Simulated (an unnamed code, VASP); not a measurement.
TiO2: VASP beside the unnamed code

```
CELL_PARAMETERS angstrom
4.22957 0.00000 0.00000
0.00000 4.22957 0.00000
0.00000 0.00000 2.99288
ATOMIC_POSITIONS crystal
Ti 0.00000 0.00000 0.00000
Ti 0.50000 0.50000 0.50000
O 0.30514 0.30514 0.00000
O 0.19486 0.80514 0.50000
O 0.69486 0.69486 0.00000
O 0.80514 0.19486 0.50000
```

Change from the starting cell: strain -0.080 along x and y, +0.000 along z, atoms carried along.

Alike in both runs: task single point; functional r2SCAN; k mesh 6 × 6 × 8; occupations gaussian, width 0.05 eV; no spin polarisation; Hubbard terms Ti d U = 4.0 eV.

```csv
,VASP,unnamed code
version,VASP 6.6.1,unnamed code
potentials or method,"VASP PAW PBE potentials, release 64 (Ti_sv, O)","scalar-relativistic, plane waves, PAW"
plane-wave cutoff (eV),520,500
valence electrons in the cell,48,48
```

```csv
,VASP,unnamed code,unnamed code less VASP
gap on the k mesh at the Fermi level (eV),3.29,3.27,-0.021
least direct gap on the mesh (eV),3.29,3.27,-0.021
pressure (GPa),61.9,54.1,-7.84
"traceless stress, the component that is largest in VASP (GPa)",-12.23,-12.85,-0.619
rms of the force components (eV/Å),0.014,0.014,+0.0002
```

VASP's potentials were made for PBE, not for r2SCAN. The programs project onto different local orbitals, so the same U acts differently, and such runs can settle in different states. Atom by atom the forces differ by 0.000 eV/Å (rms over components). The pressures are high and differ by over a tenth, so treat them with care.

Noted on VASP's run: the cell as given lies far from equilibrium.

Time and hardware:

|  | VASP | unnamed code |
| --- | --- | --- |
| wall time | not given | 6.5 s |
| run on | 1 core | 2 threads |
| processor | AMD EPYC 7R13 (Zen 3) | AMD EPYC 7R43 (Zen 3) |
| launch command | `mpirun -np 1 vasp_std > vasp.out` | `dft run input.yaml --threads 2 --pin off --max-ram 5120MiB --backend cpu --events-out ev --progress --plain --runs-dir out` |

Each run was timed once on a shared host, so it is rough. A run may also have computed things that aren't shown. The unnamed code was a development build.
